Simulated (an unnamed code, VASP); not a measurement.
**Two plane-wave programs on SiO2**

File INCAR:

```
SYSTEM = SiO2
PREC = Accurate ; ENCUT = 600
EDIFF = 1E-6 ; ISMEAR = 0
SIGMA = 0.05 ; LREAL = .False.
LASPH = .True. ; NELM = 120
ALGO = Normal ; ISIF = 2
LWAVE = .False. ; LCHARG = .False.
GGA = PE ; NBANDS = 25
GGA_COMPAT = .False.
```

KPOINTS

```
regular mesh
0
Gamma
  6 6 6
  0 0 0
```

Contents of POSCAR:

```
SiO2
1.0
   -2.5272669280      2.4818666654      3.6648095147
    2.5361120875     -2.4754354004      3.6664539620
    2.5503728704      2.4985413429     -3.6604282645
Si O
2 4
Direct
    0.0341446364     -0.0484810682     -0.0260178801
    0.7669800673      0.2768103472      0.5378745856
    0.8897583709      0.5969422791      0.8023152838
    0.4397518727      0.2624391831      0.3258229639
    0.8038904814      0.1500154874      0.2381438249
    0.8154745713      0.0122737714      0.6218612219
```

Input for the unnamed code:

```yaml
crystal:
  lattice:
    - [-2.527266928, 2.4818666654, 3.6648095147]
    - [2.5361120875, -2.4754354004, 3.666453962]
    - [2.5503728704, 2.4985413429, -3.6604282645]
  atoms:
    - { symbol: Si, position: [0.0341446364, -0.0484810682, -0.0260178801] }
    - { symbol: Si, position: [0.7669800673, 0.2768103472, 0.5378745856] }
    - { symbol: O, position: [0.8897583709, 0.5969422791, 0.8023152838] }
    - { symbol: O, position: [0.4397518727, 0.2624391831, 0.3258229639] }
    - { symbol: O, position: [0.8038904814, 0.1500154874, 0.2381438249] }
    - { symbol: O, position: [0.8154745713, 0.0122737714, 0.6218612219] }
basis:
  ecutwfc: 420
kpoints:
  mp_grid: { grid: [6, 6, 6] }
hamiltonian:
  xc: pbe
scf:
  occupations: { method: gaussian, width: 0.05 }
output:
  forces: true
  stress: true
  eigenvalues: true
```

Change from the starting cell: all atoms moved at random (sigma 0.22 Å a component), cell strained at random (sigma 0.01).

Alike in both runs: task single point; functional PBE; k mesh 6 × 6 × 6; occupations gaussian, width 0.05 eV; no spin polarisation.

```csv
,VASP,unnamed code
version,VASP 6.6.1,unnamed code
potentials or method,"VASP PAW PBE potentials, release 64 (Si, O)","scalar-relativistic, plane waves, PAW"
plane-wave cutoff (eV),600,420
valence electrons in the cell,32,32
```

```tsv
	VASP	unnamed code	unnamed code less VASP
gap on the k mesh at the Fermi level (eV)	2.57	2.58	+0.007
least direct gap on the mesh (eV)	2.70	2.70	+0.008
pressure (GPa)	30.8	31.4	+0.62
traceless stress, the component that is largest in VASP (GPa)	14.97	15.42	+0.452
rms of the force components (eV/Å)	8.787	8.896	+0.1091
```

Atom by atom the forces differ by 0.181 eV/Å (rms over components). Both programs put the cell under a high pressure, so it lies far from rest at this level.

Run times:

- unnamed code: 9.9 s of wall time on 2 threads of an Arm Neoverse V2, started by `dft run input.yaml --threads 2 --pin off --max-ram 5120MiB --backend cpu --events-out ev --progress --plain --runs-dir out`.

Each run was timed once on a shared host, so it is rough. A time includes anything else that the run computed. The unnamed code was a development build.
